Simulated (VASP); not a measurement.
Runs of VASP 6.6.1 on InAs. The structure is that of space group F-43m (No. 216), or close to it. The cells are those of the table. 

```csv
task,cell,smearing,gap on the mesh (eV),pressure (GPa)
relaxation of cell and atoms,"relaxed to 1e-06 GPa from a = 4.307 Å, angles 60.0°, 2 atoms",gaussian 0.1 eV,none,0.0
single point,"a = 4.307 Å, angles 60.0°, 2 atoms",gaussian 0.1 eV,none,0.0
relaxation of cell and atoms,"relaxed to 3 GPa from a = 4.158 Å, angles 60.0°, 2 atoms",gaussian 0.01 eV,none,3.0
relaxation of cell and atoms,"relaxed to 12.5 GPa from a = 4.089 Å, angles 60.0°, 2 atoms",gaussian 0.02 eV,0.40,12.5
relaxation of cell and atoms,"relaxed to 1e-06 GPa from a = 4.238 Å, angles 60.0°, 2 atoms",gaussian 0.1 eV,none,0.0
single point,"a = 4.238 Å, angles 60.0°, 2 atoms",gaussian 0.01 eV,none,3.0
single point,"a = 4.089 Å, angles 60.0°, 2 atoms",gaussian 0.02 eV,0.40,12.5
single point,"a = 4.158 Å, angles 60.0°, 2 atoms",gaussian 0.02 eV,0.14,7.5
single point,"a = 4.020 Å, angles 60.0°, 2 atoms",gaussian 0.02 eV,(a),18.7
```

Alike in all rows: level PBEsol; potentials or basis VASP PAW PBE potentials, release 64 (In_d, As); no spin polarisation; k mesh 10 × 10 × 10; cutoff (eV) 500.

Problem. Estimate the missing entries.

Solution. (a) 0.65.

Caveats: semilocal functionals underestimate gaps, and a narrow one can read as zero; the PAW data sets were made with another functional, which shifts forces and pressure a little; spin-orbit coupling is left out, which moves the levels of the heavy elements; the cell is relaxed towards a set pressure, so the run minimises the enthalpy, not the energy (at least some runs); the cell stands under pressure (at least some runs); the relaxation stopped at its first step, so nothing moved (at least some runs).

A k mesh can miss the band edges, and the runs leave out spin-orbit coupling on As, In.

A gap of «none» marks levels without a gap at the run's occupations.

Wall-clock times with 2 atoms in the input: PBEsol single point (5 runs), 18 to 51 s each; PBEsol cell relaxation (4 runs), 44 s to 1.9 min each. They ran on one MPI rank of Intel Xeon (Emerald Rapids) or Intel Xeon 8481C. Launch command: `mpirun -np 1 vasp_std > vasp.out`. Each time covers all that its run computed. The hosts were shared with other jobs.
